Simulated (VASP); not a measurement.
# MgO (P4mm) in VASP: a series of runs, part 2 of 2

VASP 6.6.1.

## 3. Single point, LDA (atom 1 (Mg) moved by +0.000 Å along [1 1 0] and -0.416 Å along [0 0 1])

Contents of INCAR:

```
PREC = Accurate
ENCUT = 840
EDIFF = 1E-6
ISMEAR = 0
SIGMA = 0.05
LREAL = F
LASPH = T
NELM = 120
ALGO = Normal
ISIF = 2
LWAVE = F
LCHARG = F
NBANDS = 42
GGA_COMPAT = F
```

Contents of KPOINTS:

```
regular mesh
0
Gamma
  6 6 6
```

Contents of POSCAR:

```
MgO
1.0
    4.1607146133      0.0000000000      0.0000000000
    0.0000000000     -4.1607146133      0.0000000000
    0.0000000000      0.0000000000     -4.1607146133
Mg O
4 4
Direct
    0.0000000000      1.0000000000      1.0999828247
    0.5000000000      0.5000000000      1.0000000000
    0.5000000000      1.0000000000      0.5000000000
    0.0000000000      0.5000000000      0.5000000000
    0.5000000000      0.0000000000      0.0000000000
    0.0000000000      0.5000000000      0.0000000000
    0.0000000000      0.0000000000      0.5000000000
    0.5000000000      0.5000000000      0.5000000000
```

Potentials or basis: VASP PAW LDA potentials, release 64 (Mg_sv, O).

On the command line:

```
> cat potpaw_LDA.64/Mg_sv/POTCAR potpaw_LDA.64/O/POTCAR > POTCAR
> mpirun -np 1 vasp_std > vasp.out
```

OUTCAR:

```text
PREC = Accurate
   ENCUT = 840
   EDIFF = 1E-6
   ISMEAR = 0
   LREAL = F
   LASPH = T
   NELM = 120
   ISIF = 2

 ion  position               nearest neighbor table
   1  0.000  0.000  0.100-   7 1.66   6 2.12   5 2.12   6 2.12   5 2.12
   2  0.500  0.500  0.000-   5 2.08   6 2.08   8 2.08   8 2.08   5 2.08   6 2.08
   3  0.500  0.000  0.500-   5 2.08   7 2.08   8 2.08   5 2.08   8 2.08   7 2.08
   4  0.000  0.500  0.500-   6 2.08   7 2.08   8 2.08   6 2.08   7 2.08   8 2.08
   5  0.500  0.000  0.000-   2 2.08   3 2.08   3 2.08   2 2.08   1 2.12   1 2.12
   6  0.000  0.500  0.000-   2 2.08   4 2.08   4 2.08   2 2.08   1 2.12   1 2.12
   7  0.000  0.000  0.500-   1 1.66   3 2.08   4 2.08   4 2.08   3 2.08
   8  0.500  0.500  0.500-   2 2.08   3 2.08   4 2.08   2 2.08   3 2.08   4 2.08

  LATTYP: Found a simple cubic cell.
 ALAT       =     4.1607146133

  Lattice vectors:

 A1 = (   4.1607146133,   0.0000000000,   0.0000000000)
 A2 = (   0.0000000000,  -4.1607146133,   0.0000000000)
 A3 = (   0.0000000000,   0.0000000000,  -4.1607146133)

Analysis of symmetry for initial positions (statically):
=====================================================================
 Subroutine PRICEL returns:
 Original cell was already a primitive cell.

 Routine SETGRP: Setting up the symmetry group for a
 simple cubic supercell.

 Subroutine GETGRP returns: Found  8 space group operations
 (whereof  8 operations were pure point group operations)
 out of a pool of 48 trial point group operations.

The static configuration has the point symmetry C_4v.

Analysis of symmetry for dynamics (positions and initial velocities):
=====================================================================
 Subroutine PRICEL returns:
 Original cell was already a primitive cell.

 Routine SETGRP: Setting up the symmetry group for a
 simple cubic supercell.

 Subroutine GETGRP returns: Found  8 space group operations
[... 135 lines left out ...]
     AMIX_MAG =   1.60;   BMIX_MAG =  1.00
  volume/ion in A,a.u.               =       9.00        60.76
  Fermi-wavevector in a.u.,A,eV,Ry     =   1.573863  2.974170 33.702235  2.477044
  Thomas-Fermi vector in A             =   2.675083
   LORBIT       =      0    0 simple, 1 ext, 2 COOP (PROOUT), +10 PAW based schemes
   GGA     = CA    functional components
   LHFCALC =     F    Hartree Fock is set to
   AEXX    =    0.0000 exact exchange contribution
   IVDW    =     0    specifies the selected vdW correction
   LEPSILON=     F    determine dielectric tensor
   LRPA    =     F    only Hartree local field effects (RPA)
 non-spin polarized calculation
 Gauss-broadening in eV      SIGMA  =   0.05
  energy-cutoff  :      840.00
  volume of cell :       72.03
 maximum number of plane-waves:      4012
 NGX is ok and might be reduce to    40

 number of electron      63.9999993 magnetization

 Free energy of the ion-electron system (eV)
  ---------------------------------------------------
  ext. energy  EPLUGINS =         0.00000000
  ---------------------------------------------------
  free energy    TOTEN  =       -51.63594343 eV

  energy without entropy =      -51.63594343  energy(sigma->0) =      -51.63594343

 E-fermi :   3.1931     XC(G=0): -12.1032

 val. band max:        2.8101867820   @ k =   0.0000   0.0000   0.0000
 cond. band min:       7.7960954971   @ k =   0.0000   0.0000   0.0000
 fundamental gap:      4.9859087152
 Fermi energy:         3.1931061243

 k-point     1 :       0.0000    0.0000    0.0000
  band No.  band energies     occupation
      1     -68.5085      2.00000
      2     -68.5004      2.00000
      3     -68.3090      2.00000
      4     -68.2204      2.00000
      5     -36.0459      2.00000
      6     -36.0459      2.00000
[... 1069 lines left out ...]
     41      15.6186      0.00000
     42      15.7738      0.00000

 [... further k-points ...]
[... 5 lines left out ...]
  --------------------------------------------------------------------------------------
  -------------------------------------------------------------------------------------
  Total        0.4119049      0.4119049      9.3232795      0.0000000      0.0000000     -0.0000000
  in kB        9.1622852      9.1622852    207.3841209      0.0000000      0.0000000     -0.0000000
  external PRESSURE =      75.2362304 kB  Pullay stress =       0.0000000 kB

 VOLUME and BASIS-vectors are now :
 -----------------------------------------------------------------------------
  energy-cutoff  :      840.00
  volume of cell :       72.03
      direct lattice vectors                 reciprocal lattice vectors
     4.160714613  0.000000000  0.000000000     0.240343329  0.000000000  0.000000000
     0.000000000 -4.160714613  0.000000000     0.000000000 -0.240343329  0.000000000
     0.000000000  0.000000000 -4.160714613     0.000000000  0.000000000 -0.240343329

 POSITION                                       TOTAL-FORCE (eV/Angst)
 -----------------------------------------------------------------------------------
      0.00000      0.00000     -0.41600         0.000000     -0.000000      8.221915
      2.08036     -2.08036      0.00000         0.000000     -0.000000      0.314291
      2.08036      0.00000     -2.08036         0.000000     -0.000000     -1.147861
      0.00000     -2.08036     -2.08036        -0.000000     -0.000000     -1.147861
      2.08036      0.00000      0.00000         0.000000     -0.000000     -0.684351
      0.00000     -2.08036      0.00000         0.000000     -0.000000     -0.684351
      0.00000      0.00000     -2.08036        -0.000000     -0.000000     -4.992547
      2.08036     -2.08036     -2.08036         0.000000      0.000000      0.120764
 -----------------------------------------------------------------------------------
    total drift:                                0.000000     -0.000000      0.000905

  FREE ENERGIE OF THE ION-ELECTRON SYSTEM (eV)
  ---------------------------------------------------
  free  energy   TOTEN  =       -51.6359434252 eV

  energy  without entropy=      -51.6359434252  energy(sigma->0) =      -51.63594343
```

OSZICAR:

```text
N       E                     dE             d eps       ncg     rms          rms(c)
DAV:   1     0.991236581093E+03    0.99124E+03   -0.51771E+04  3360   0.255E+03
DAV:   2     0.322502988499E+02   -0.95899E+03   -0.92390E+03  3742   0.719E+02
DAV:   3    -0.478118101188E+02   -0.80062E+02   -0.79318E+02  4698   0.177E+02
DAV:   4    -0.581643146638E+02   -0.10353E+02   -0.10275E+02  5020   0.509E+01
DAV:   5    -0.585033198839E+02   -0.33901E+00   -0.33890E+00  4144   0.844E+00    0.172E+01
DAV:   6    -0.518527237003E+02    0.66506E+01   -0.20043E+01  4052   0.231E+01    0.569E+00
DAV:   7    -0.517472700543E+02    0.10545E+00   -0.12056E+00  3928   0.578E+00    0.321E+00
DAV:   8    -0.516420853593E+02    0.10518E+00   -0.20368E-01  4076   0.316E+00    0.514E-01
DAV:   9    -0.516356172946E+02    0.64681E-02   -0.23961E-02  4076   0.959E-01    0.159E-01
DAV:  10    -0.516359753224E+02   -0.35803E-03   -0.39201E-03  4486   0.320E-01    0.118E-01
DAV:  11    -0.516359468947E+02    0.28428E-04   -0.37932E-04  4362   0.134E-01    0.371E-02
DAV:  12    -0.516359450372E+02    0.18575E-05   -0.52991E-05  4014   0.480E-02    0.130E-02
DAV:  13    -0.516359437133E+02    0.13239E-05   -0.43955E-06  3662   0.172E-02    0.611E-03
DAV:  14    -0.516359434252E+02    0.28811E-06   -0.18949E-06  3338   0.914E-03
   1 F= -.51635943E+02 E0= -.51635943E+02  d E =-.882056E-29
```

stdout:

```text
POSCAR found type information on POSCAR MgO
 POSCAR found :  2 types and       8 ions
 scaLAPACK will be used
 LDA part: xc-table for (Slater(with rela. corr.)+CA(PZ))
 , standard interpolation
 POSCAR, INCAR and KPOINTS ok, starting setup
 FFT: planning ... GRIDC
 FFT: planning ... GRID_SOFT
 FFT: planning ... GRID
 WAVECAR not read
 entering main loop
```

Run time: 2.7 min. Hardware: 1 thread of Intel Xeon Platinum 8259CL at 2.50GHz (Skylake/Cascade Lake), shared host; peak memory 0.3 GiB.

Results:

* Free energy: -51.6359 eV
* Pressure: 7.5 GPa
* Largest force: 8.222 eV/Å
* Band gap on the k mesh: 4.99 eV

Forces in eV/Å, atoms in the order of the input:
```
Mg   0.000  0.000  8.222
Mg   0.000  0.000  0.314
Mg   0.000  0.000 -1.148
Mg   0.000  0.000 -1.148
O    0.000  0.000 -0.684
O    0.000  0.000 -0.684
O    0.000  0.000 -4.993
O    0.000  0.000  0.121
```

Stress tensor (GPa, compression positive):
```
 0.92  0.00  0.00
 0.00  0.92  0.00
 0.00  0.00 20.74
```

Levels at points of the mesh, in eV from the valence-band top:
```
           k point  band 29  band 30  band 31  band 32  band 33  band 34  band 35  band 36
(0.00, 0.00, 0.00)    -1.34    -0.02     0.00     0.00     4.99     8.88     9.03     9.03
(0.50, 0.00, 0.00)    -0.86    -0.75    -0.74    -0.73     8.31     8.32    10.75    11.04
(0.00, 0.00, 0.50)    -0.97    -0.97    -0.60    -0.60     7.92     8.44    10.45    11.32
(0.50, 0.50, 0.00)    -0.89    -0.89    -0.58    -0.43     9.56     9.58     9.69     9.69
(0.00, 0.50, 0.50)    -0.82    -0.70    -0.65    -0.58     9.32     9.45     9.80     9.95
(0.50, 0.50, 0.50)    -0.67    -0.65    -0.58    -0.43     7.85     7.87     8.05     8.05
```

Caveat: the cell differs from its parent crystal (atom 1 (Mg) moved by +0.000 Å along [1 1 0] and -0.416 Å along [0 0 1]); the stress differs along the axes, from 1 to 21 GPa; forces of over 1 eV/Å act on the atoms, so gaps and moduli don't describe the material at rest.
